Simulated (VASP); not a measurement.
Wanted: the native input for a VASP 6.6.1 run.

```
Task                   : electric field gradients
Functional             : PBEsol
Potentials or basis    : VASP PAW PBE potentials, release 64 (Sr_sv, Ti_sv, O)
Cutoff                 : 520 eV
k mesh                 : 7 × 7 × 7
Occupations            : fermi-dirac, width 0.05 eV
Spin                   : no spin polarisation
Dipole correction      : no
Further INCAR settings : ALGO = Normal; EDIFF = 1e-08; NBANDS = 28
```

The structure of SrTiO3 lies in POSCAR:

```
SrTiO3
1.0
    3.9050000000      0.0195250000      0.0195250000
    0.0195250000      3.9050000000      0.0195250000
    0.0195250000      0.0195250000      3.9050000000
Sr Ti O
1 1 3
Direct
    0.0000000000      0.0000000000      0.0000000000
    0.5000000000      0.5000000000      0.5000000000
    0.0000000000      0.5000000000      0.5000000000
    0.5000000000      0.0000000000      0.5000000000
    0.5000000000      0.5000000000      0.0000000000
```

This cell differs from its parent crystal: equal xy, yz and zx shear strains of +1 %.

The input as run:

INCAR

```
SYSTEM = SrTiO3
PREC = Accurate
ENCUT = 520
EDIFF = 1E-8
ISMEAR = -1
SIGMA = 0.05
LREAL = .FALSE.
LASPH = .TRUE.
NELM = 80
ALGO = Normal
ISIF = 2
LWAVE = .FALSE.
LCHARG = .FALSE.
GGA = PS
LEFG = .TRUE.
NBANDS = 28
```

KPOINTS

```
regular mesh
0
G
  7 7 7
  0 0 0
```

Potentials or basis: VASP PAW PBE potentials, release 64 (Sr_sv, Ti_sv, O).

Command:

```console
$ cat potpaw_PBE.64/Sr_sv/POTCAR potpaw_PBE.64/Ti_sv/POTCAR potpaw_PBE.64/O/POTCAR > POTCAR
$ mpirun -np 1 vasp_std > vasp.out
```

Results of the run:

The pressure is -1.3 GPa, the band gap on the k mesh is 1.84 eV (least direct gap 2.11 eV) and the largest electric field gradient by atom is Sr +6.1; Ti -3.9; O +9.7 V/Å².

Caveat: the cell differs from its parent crystal (equal xy, yz and zx shear strains of +1 %); without QUAD_EFG the Cq values of the log hold for a quadrupole moment of 1 mb, not for the nuclei; the PAW data sets were made with another functional, which shifts forces and pressure a little.

Wall time 92 s on 1 thread of Intel(R) Xeon(R) Platinum 8275CL CPU @ 3.00GHz (Skylake/Cascade Lake), on a shared host, peak memory 0.21 GiB.
